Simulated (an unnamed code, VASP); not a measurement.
## Two plane-wave programs on ZnGeP2

```
CELL_PARAMETERS angstrom
-2.72284 2.72284 5.36656
2.72284 -2.72284 5.36656
2.72284 2.72284 -5.36656
ATOMIC_POSITIONS crystal
Zn 0.00000 0.00000 0.00000
Zn 0.75000 0.25000 0.50000
Ge 0.50000 0.50000 0.00000
Ge 0.25000 0.75000 0.50000
P 0.37500 0.37919 0.50419
P 0.62081 0.12500 0.99581
P 0.87500 0.87081 0.49581
P 0.12919 0.62500 0.00419
```

Alike in both runs: functional r2SCAN; k mesh 8 × 8 × 8; occupations fermi-dirac, width 0.02 eV; no spin polarisation.

The unnamed code relaxed the structure, and its values are those at the end. VASP's run is a single point on that final structure, the one shown.

```csv
,VASP,unnamed code
version,VASP 6.6.1,unnamed code
potentials or method,"VASP PAW PBE potentials, release 64 (Zn, Ge_d, P)",PAW plane waves
plane-wave cutoff (eV),550,500
valence electrons in the cell,72,72
```

|  | VASP | unnamed code | unnamed code less VASP |
| --- | --- | --- | --- |
| gap on the k mesh at the Fermi level (eV) | 1.50 | 1.49 | -0.012 |
| pressure (GPa) | -0.1 | 0.0 | +0.10 |
| rms of the force components (eV/Å) | 0.005 | 0.001 | -0.0038 |

VASP's potentials were made for PBE, not for r2SCAN. The unnamed code's warnings: stress scf threshold loose.

Cost of the runs:

- unnamed code: 38 s of wall time on 2 threads of an AMD EPYC 9R45 (Zen 5), started by `dft run input.yaml --threads 2 --pin off --max-ram 5632MiB --backend cpu --events-out ev --progress --plain --runs-dir out`.

Each run was timed once on a host shared with other jobs, which can slow it. The unnamed code's time covers its whole relaxation, of 2 steps. The unnamed code was a development build.
